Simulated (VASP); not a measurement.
# BIr12 in VASP: single point with PBE

Aim: the single point of BIr12 with PBE.

All numbers are computed with VASP 6.6.1; they aren't measurements. Logs are shortened: lines on timing, memory, paths and dates and some standing lists are left out, and cuts for length are marked.

## (1) The cell of the first run

The cell holds a slab with vacuum, 13 atoms: a = 5.431 Å, b = 5.431 Å, c = 15.434 Å, α = 90.00°, β = 90.00°, γ = 60.00°.

## (2) Single point, PBE

INCAR reads:

```
SYSTEM = BIr12
ALGO = Normal ; EDIFF = 1E-6
ENCUT = 420 ; GGA = PE
GGA_COMPAT = .FALSE. ; ISIF = 2
ISMEAR = 0 ; LASPH = .TRUE.
LCHARG = .FALSE. ; LREAL = .FALSE.
LWAVE = .FALSE. ; NBANDS = 116
NELM = 120 ; NELMDL = -8
PREC = Accurate ; SIGMA = 0.05
```

KPOINTS reads:

```
k-points
0
G
  4 4 1
  0 0 0
```

POSCAR reads:

```
BIr12
1.0
    5.4305800000      0.0000000000      0.0000000000
    2.7152900000      4.7030200000      0.0000000000
    0.0000000000      0.0000000000     15.4340500000
Ir B
12 1
Direct
    0.1666666312      0.1666667375      0.0647918077
    0.6666666312      0.1666667375      0.0647918077
    0.1666666312      0.6666667375      0.0647918077
    0.6666666312      0.6666667375      0.0647918077
   -0.1620029696      0.3295799295      0.2094048549
    0.3329029004      0.3335633274      0.2066249623
   -0.1620134154      0.8324682863      0.2095271170
    0.3395855707      0.8301910262      0.2042434099
    0.0256779933     -0.0128124056      0.3533150404
    0.5256987864     -0.0003293628      0.3550933164
    0.0158990492      0.4920266127      0.3490483055
    0.5258088362      0.4745080820      0.3550927981
    0.4521741345      0.7737538858      0.4390116010
```

Potentials or basis: VASP PAW PBE potentials, release 64 (Ir_sv_GW, B).

Launch:

```
> cat potpaw_PBE.64/Ir_sv_GW/POTCAR potpaw_PBE.64/B/POTCAR > POTCAR
> mpirun -np 1 vasp_std > vasp.out
```

OUTCAR:

```text
SYSTEM = BIr12
   EDIFF = 1E-6
   ENCUT = 420
   GGA = PE
   ISIF = 2
   ISMEAR = 0
   LASPH = .TRUE.
   LREAL = .FALSE.
   NELM = 120
   NELMDL = -8
   PREC = Accurate

 ion  position               nearest neighbor table
   1  0.167  0.167  0.065-   8 2.67   6 2.69   5 2.71   3 2.72   3 2.72   4 2.72   4 2.72   2 2.72
                             2 2.72
   2  0.667  0.167  0.065-   6 2.69   4 2.72   3 2.72   4 2.72   3 2.72   1 2.72   1 2.72   5 2.73
                             7 2.73
   3  0.167  0.667  0.065-   8 2.67   6 2.69   1 2.72   1 2.72   2 2.72   2 2.72   4 2.72   4 2.72
                             7 2.72
   4  0.667  0.667  0.065-   8 2.65   2 2.72   1 2.72   2 2.72   1 2.72   3 2.72   3 2.72   5 2.74
                             7 2.74
   5  0.838  0.330  0.209-  11 2.68  12 2.69   6 2.70   7 2.70   8 2.71   1 2.71   8 2.72   2 2.73
                             7 2.73   6 2.73   4 2.74   9 2.74
   6  0.333  0.334  0.207-  11 2.66   3 2.69   1 2.69   2 2.69   5 2.70   7 2.70   8 2.72   8 2.72
                             7 2.73   5 2.73  12 2.78  10 2.78
   7  0.838  0.832  0.210-  11 2.68  10 2.68   6 2.70   5 2.70   8 2.71   3 2.72   8 2.72   5 2.73
                             2 2.73   6 2.73   4 2.74   9 2.74
   8  0.340  0.830  0.204-   4 2.65   3 2.67   1 2.67   5 2.71   7 2.71   6 2.72   6 2.72   7 2.72
                             5 2.72   9 2.73  10 2.87  12 2.87
   9  0.026  0.987  0.353-  13 2.40  12 2.68  10 2.68  11 2.72  11 2.72   8 2.73   7 2.74   5 2.74
                            10 2.75  12 2.75
  10  0.526  1.000  0.355-  13 1.96  12 2.58   9 2.68   7 2.68  11 2.71  11 2.72   9 2.75   6 2.78
                            12 2.85   8 2.87
  11  0.016  0.492  0.349-   6 2.66   7 2.68   5 2.68  12 2.71  10 2.71   9 2.72   9 2.72  10 2.72
                            12 2.72
  12  0.526  0.475  0.355-  13 1.96  10 2.58   9 2.68   5 2.69  11 2.71  11 2.72   9 2.75   6 2.78
                            10 2.85   8 2.87
  13  0.452  0.774  0.439-  12 1.96  10 1.96   9 2.40

  LATTYP: Found a hexagonal cell.
 ALAT       =     5.4305797945
 C/A-ratio  =     2.8420630180

  Lattice vectors:

 A1 = (  -2.7152900000,  -4.7030200000,   0.0000000000)
 A2 = (   5.4305800000,   0.0000000000,   0.0000000000)
 A3 = (   0.0000000000,   0.0000000000,  15.4340500000)

Analysis of symmetry for initial positions (statically):
=====================================================================
 Subroutine PRICEL returns:
 Original cell was already a primitive cell.

 Routine SETGRP: Setting up the symmetry group for a
 hexagonal supercell.

 Subroutine GETGRP returns: Found  1 space group operations
 (whereof  1 operations were pure point group operations)
 out of a pool of 24 trial point group operations.

The static configuration has the point symmetry C_1 .

Analysis of symmetry for dynamics (positions and initial velocities):
=====================================================================
 Subroutine PRICEL returns:
 Original cell was already a primitive cell.

 Routine SETGRP: Setting up the symmetry group for a
 hexagonal supercell.

 Subroutine GETGRP returns: Found  1 space group operations
 (whereof  1 operations were pure point group operations)
 out of a pool of 24 trial point group operations.

The dynamic configuration has the point symmetry C_1 .

 Subroutine INISYM returns: Found  1 space group operations
 (whereof  1 operations are pure point group operations),
 and found     1 'primitive' translations

----------------------------------------------------------------------------------------

                                     Primitive cell

  volume of cell :     394.1876

  direct lattice vectors                    reciprocal lattice vectors
     5.430580000  0.000000000  0.000000000     0.184142394 -0.106314666  0.000000000
     2.715290000  4.703020000  0.000000000     0.000000000  0.212629332  0.000000000
     0.000000000  0.000000000 15.434050000     0.000000000  0.000000000  0.064791808

  length of vectors
     5.430580000  5.430579795 15.434050000     0.212629324  0.212629332  0.064791808

  position of ions in fractional coordinates (direct lattice)
     0.166666631  0.166666738  0.064791808
     0.666666631  0.166666738  0.064791808
     0.166666631  0.666666738  0.064791808
     0.666666631  0.666666738  0.064791808
     0.837997030  0.329579929  0.209404855
     0.332902900  0.333563327  0.206624962
     0.837986585  0.832468286  0.209527117
[... 37 lines left out ...]

  Length of vectors
     0.053157331  0.053157333  0.064791808

  Shift w.r.t. Gamma in fractional coordinates (k-lattice)
     0.000000000  0.000000000  0.000000000

 Subroutine IBZKPT returns following result:
 ===========================================

 Found     10 irreducible k-points:

 Following reciprocal coordinates:
            Coordinates               Weight
  0.000000  0.000000  0.000000      1.000000
  0.250000  0.000000  0.000000      2.000000
  0.250000  0.250000  0.000000      2.000000
  0.000000  0.250000  0.000000      2.000000
  0.500000  0.000000  0.000000      1.000000
  0.500000  0.500000  0.000000      1.000000
  0.000000  0.500000  0.000000      1.000000
  0.500000  0.250000  0.000000      2.000000
  0.250000  0.500000  0.000000      2.000000
 -0.250000  0.250000  0.000000      2.000000
   k-points           NKPTS =     10   k-points in BZ     NKDIM =     10   number of bands    NBANDS=    116
   number of dos      NEDOS =    301   number of ions     NIONS =     13
   total plane-waves  NPLWV = 139968
   dimension x,y,z NGX =    36 NGY =   36 NGZ =  108
   dimension x,y,z NGXF=    72 NGYF=   72 NGZF=  216
   ions per type =              12   1
   NGX,Y,Z   is equivalent  to a cutoff of  11.02, 11.02, 11.63 a.u.
   NGXF,Y,Z  is equivalent  to a cutoff of  22.04, 22.04, 23.27 a.u.
 SYSTEM =  BIr12
   PREC   = accura    normal or accurate (medium, high low for compatibility)
   ISTART =      0    job   : 0-new  1-cont  2-samecut
   ICHARG =      2    charge: 1-file 2-atom 10-const
   ISPIN  =      1    spin polarized calculation?
   LNONCOLLINEAR =      F non collinear calculations
   LSORBIT =      F    spin-orbit coupling
   LASPH  =      T    aspherical Exc in radial PAW
   ENCUT  =  420.0 eV  30.87 Ry    5.56 a.u.   9.07  9.07 25.79*2*pi/ulx,y,z
   NELM   =    120;   NELMIN=  2; NELMDL= -8     # of ELM steps
   EDIFF  = 0.1E-05   stopping-criterion for ELM
   LREAL  =      F    real-space projection
   EDIFFG = 0.1E-04   stopping-criterion for IOM
   NSW    =      0    number of steps for IOM
   IBRION =     -1    ionic relax: 0-MD 1-quasi-New 2-CG
   NFREE  =      0    steps in history (QN), initial steepest desc. (CG)
   ISIF   =      2    stress and relaxation
   ISYM   =      2    0-nonsym 1-usesym 2-fastsym
   POTIM  = 0.5000    time-step for ionic-motion
   TEBEG  =    0.0;   TEEND  =   0.0 temperature during run
   PSTRESS=    0.0 pullay stress
   NELECT =     207.0000    total number of electrons
   NUPDOWN=      -1.0000    fix difference up-down
   EMIN   =  10.00;   EMAX   =-10.00  energy-range for DOS
   EFERMI =   0.00;   METHOD = LEGACY
   ISMEAR =     0;   SIGMA  =   0.05  broadening in eV -4-tet -1-fermi 0-gaus
   EFERMI_NEDOS =   21; number of points for ismear=-14 and -15
   IALGO  =     38    algorithm
   IMIX   =      4    mixing-type and parameters
     AMIX     =   0.40;   BMIX     =  1.00
     AMIX_MAG =   1.60;   BMIX_MAG =  1.00
  volume/ion in A,a.u.               =      30.32       204.62
  Fermi-wavevector in a.u.,A,eV,Ry     =   1.320780  2.495913 23.734833  1.744461
  Thomas-Fermi vector in A             =   2.450582
   LORBIT       =      0    0 simple, 1 ext, 2 COOP (PROOUT), +10 PAW based schemes
   GGA     = PE    functional components
   LHFCALC =     F    Hartree Fock is set to
   AEXX    =    0.0000 exact exchange contribution
   IVDW    =     0    specifies the selected vdW correction
   LEPSILON=     F    determine dielectric tensor
   LRPA    =     F    only Hartree local field effects (RPA)
 non-spin polarized calculation
 Gauss-broadening in eV      SIGMA  =   0.05
  energy-cutoff  :      420.00
  volume of cell :      394.19
 maximum number of plane-waves:      7734
   NGX = 19   NGY = 19   NGZ = 51

 number of electron     206.9999997 magnetization

 Free energy of the ion-electron system (eV)
  ---------------------------------------------------
  ext. energy  EPLUGINS =         0.00000000
  ---------------------------------------------------
  free energy    TOTEN  =      -111.86392351 eV

  energy without entropy =     -111.83961201  energy(sigma->0) =     -111.85176776

 E-fermi :   2.6562     XC(G=0):  -7.7453

 val. band max:        2.6536454831   @ k =  -0.2500   0.2500   0.0000
 cond. band min:       2.6617194065   @ k =   0.2500   0.5000   0.0000
 fundamental gap:      0.0080739233
 Fermi energy:         2.6561502433

 k-point     1 :       0.0000    0.0000    0.0000
  band No.  band energies     occupation
      1     -90.2766      2.00000
      2     -90.2466      2.00000
      3     -90.2125      2.00000
      4     -90.1768      2.00000
      5     -89.9636      2.00000
      6     -89.9335      2.00000
[... 1169 lines left out ...]
    114       3.5019      0.00000
    115       3.7826      0.00000
 [bands above 115 left out]

------------------------ aborting loop because EDIFF is reached ----------------------------------------

  FORCE on cell =-STRESS in cart. coord.  units (eV):
  Direction    XX          YY          ZZ          XY          YZ          ZX
  --------------------------------------------------------------------------------------
  -------------------------------------------------------------------------------------
  Total       -8.1087481     -6.4357563     -2.9645726      1.4330242      1.1798573     -2.0332537
  in kB      -32.9580453    -26.1581623    -12.0495196      5.8245336      4.7955358     -8.2641693
  external PRESSURE =     -23.7219090 kB  Pullay stress =       0.0000000 kB

 VOLUME and BASIS-vectors are now :
 -----------------------------------------------------------------------------
  energy-cutoff  :      420.00
  volume of cell :      394.19
      direct lattice vectors                 reciprocal lattice vectors
     5.430580000  0.000000000  0.000000000     0.184142394 -0.106314666  0.000000000
     2.715290000  4.703020000  0.000000000     0.000000000  0.212629332  0.000000000
     0.000000000  0.000000000 15.434050000     0.000000000  0.000000000  0.064791808

 POSITION                                       TOTAL-FORCE (eV/Angst)
 -----------------------------------------------------------------------------------
      1.35764      0.78384      1.00000        -0.012831     -0.169690     -0.066996
      4.07293      0.78384      1.00000         0.103248     -0.062682     -0.016297
      2.71529      3.13535      1.00000         0.137629      0.098043     -0.064098
      5.43058      3.13535      1.00000        -0.065064      0.041050      0.162391
      5.44572      1.55002      3.23197         0.048311     -0.024465      0.017484
      2.71358      1.56876      3.18906         0.045805     -0.026770     -0.003529
      6.81115      3.91511      3.23385         0.044347     -0.028847      0.004466
      4.09836      3.90441      3.15230         0.037342     -0.021159      0.045899
      2.81995      4.64276      5.45308         0.089571     -0.053221      0.185897
      5.56924      4.70147      5.48053         0.109240     -0.032360     -0.042343
      1.42234      2.31401      5.38723         0.080347     -0.046972     -0.022377
      4.14387      2.23162      5.48052         0.078750     -0.083440     -0.052952
      4.55653      3.63898      6.77573        -0.696696      0.410514     -0.147545
 -----------------------------------------------------------------------------------
    total drift:                               -0.000109      0.000111      0.002426

  FREE ENERGIE OF THE ION-ELECTRON SYSTEM (eV)
  ---------------------------------------------------
  free  energy   TOTEN  =      -111.8639235052 eV

  energy  without entropy=     -111.8396120078  energy(sigma->0) =     -111.85176776
```

Run time: 24 min. Hardware: 1 thread of Intel Xeon Platinum 8375C at 2.90GHz (Ice Lake), shared host; peak memory 0.48 GiB.

Results:

| Property | Result |
| --- | --- |
| Free energy | -111.8639 eV |
| Largest force | 0.822 eV/Å |
| Band gap on the k mesh | zero (an odd number of electrons rules out a gap without spin polarisation) |

Forces on the atoms (eV/Å):
```
Ir  -0.013 -0.170 -0.067
Ir   0.103 -0.063 -0.016
Ir   0.138  0.098 -0.064
Ir  -0.065  0.041  0.162
Ir   0.048 -0.024  0.017
Ir   0.046 -0.027 -0.004
Ir   0.044 -0.029  0.004
Ir   0.037 -0.021  0.046
Ir   0.090 -0.053  0.186
Ir   0.109 -0.032 -0.042
Ir   0.080 -0.047 -0.022
Ir   0.079 -0.083 -0.053
B   -0.697  0.411 -0.148
```

Levels at points of the mesh, in eV from the Fermi level:
| k point | band 100 | band 101 | band 102 | band 103 | band 104 | band 105 | band 106 | band 107 | band 108 | band 109 |
| --- | --- | --- | --- | --- | --- | --- | --- | --- | --- | --- |
| (0.00, 0.00, 0.00) | 0.36 | 0.42 | 0.48 | 0.56 | 0.68 | 0.76 | 0.79 | 1.05 | 1.07 | 1.08 |
| (0.50, 0.00, 0.00) | -1.14 | -0.95 | -0.73 | -0.65 | -0.53 | -0.41 | -0.28 | 0.15 | 0.21 | 0.55 |
| (0.50, 0.50, 0.00) | -1.01 | -0.97 | -0.80 | -0.63 | -0.54 | -0.43 | -0.36 | 0.07 | 0.27 | 0.63 |
| (0.00, 0.50, 0.00) | -1.01 | -0.97 | -0.80 | -0.63 | -0.54 | -0.43 | -0.36 | 0.07 | 0.27 | 0.63 |

Caveat: there is no dipole correction, which matters where the two faces differ; spin-orbit coupling is left out, which moves the levels of the heavy elements.
